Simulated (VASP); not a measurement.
**NbH2: single point with PBEsol**

Crystal: NbH2.

```
CELL_PARAMETERS angstrom
-0.17922 2.17278 2.17278
2.17278 -0.17922 2.17278
2.17278 2.17278 -0.17922
ATOMIC_POSITIONS crystal
Nb 0.00000 0.00000 0.00000
H 0.25000 0.25000 0.25000
H 0.75000 0.75000 0.75000
```

```
Program             : VASP 6.6.1
Task                : single point
Functional          : PBEsol
Potentials or basis : VASP PAW PBE potentials, release 64 (Nb_sv, H)
Cutoff              : 520 eV
k mesh              : 16 × 16 × 16
Occupations         : gaussian, width 0.15 eV
Spin                : no spin polarisation
```

```
Pressure               : 3.4 GPa
Largest force          : 1.015 eV/Å
Band gap on the k mesh : zero (an odd number of electrons rules out a gap without spin polarisation)
```

Forces in eV/Å, atoms in the order of the input:
```
Nb   0.000  0.000  0.000
H    0.586  0.586  0.586
H   -0.586 -0.586 -0.586
```

Stress tensor (GPa, compression positive):
```
 3.37 13.17 13.17
13.17  3.37 13.17
13.17 13.17  3.37
```

Levels at points of the mesh, in eV from the Fermi level:
```tsv
k point	band 4	band 5	band 6	band 7	band 8	band 9	band 10	band 11	band 12	band 13
(0.00, 0.00, 0.00)	-30.94	-10.81	-1.95	-1.95	-1.08	-0.49	1.47	1.47	12.80	12.85
(0.50, 0.00, 0.00)	-31.05	-8.50	-5.10	-1.86	-0.36	2.18	2.73	5.39	6.22	11.83
(0.50, 0.50, 0.00)	-31.18	-7.74	-4.87	-4.48	2.52	2.71	3.59	6.29	8.42	8.80
(0.50, 0.50, 0.50)	-31.26	-8.67	-3.99	-1.59	-1.59	3.21	3.21	4.54	7.39	11.64
```

Wall time 3.5 min on 1 thread of Oxide Virtual Turin-like Processor, on a shared host, peak memory 0.21 GiB.

Caveat: the cell stands under pressure; the PAW data sets were made with another functional, which shifts forces and pressure a little; an odd number of electrons without spin polarisation forces a metal; a magnetic or distorted state may lie lower.
